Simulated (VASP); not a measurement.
## Cr: single point with LDA

The system is Cr.

```
CELL_PARAMETERS angstrom
-1.39425 1.39425 1.39425
1.39425 -1.39425 1.39425
1.39425 1.39425 -1.39425
ATOMIC_POSITIONS crystal
Cr 0.00000 0.00000 0.00000
```

```
Program                : VASP 6.6.1
Task                   : single point
Functional             : LDA
Potentials or basis    : VASP PAW LDA potentials, release 64 (Cr_pv)
Cutoff                 : 500 eV
k mesh                 : 4 × 4 × 4
Occupations            : fermi-dirac, width 0.1 eV
Spin                   : no spin polarisation
Dipole correction      : no
Further INCAR settings : ALGO = Normal; EDIFF = 1e-06; NBANDS = 12
```

```json
{
  "Pressure": "-1.1 GPa",
  "Band gap on the k mesh": "zero (band 6 reaches 14.55 eV, above the bottom of band 7 at 10.82 eV)"
}
```

Levels at points of the mesh, in eV from the Fermi level:
```
           k point  band 3  band 4  band 5  band 6  band 7  band 8  band 9  band 10
(0.00, 0.00, 0.00)  -42.21   -8.10   -1.00   -1.00   -1.00    1.17    1.17     5.48
(0.50, 0.00, 0.00)  -42.22   -4.81   -2.71    1.22    1.30    1.56    3.17     5.47
(0.50, 0.50, 0.50)  -42.99   -4.81   -4.81    2.73    2.73    2.73    5.47    11.13
```

Wall time 3.3 s on 1 thread of Intel Xeon 8259CL (shared host), peak memory 0.11 GiB.

Caveat: the k points lie up to 0.80 Å⁻¹ apart; the run has no spin polarisation. Spin polarisation is off, so any magnetic state and its effect on volume and gap are missing.
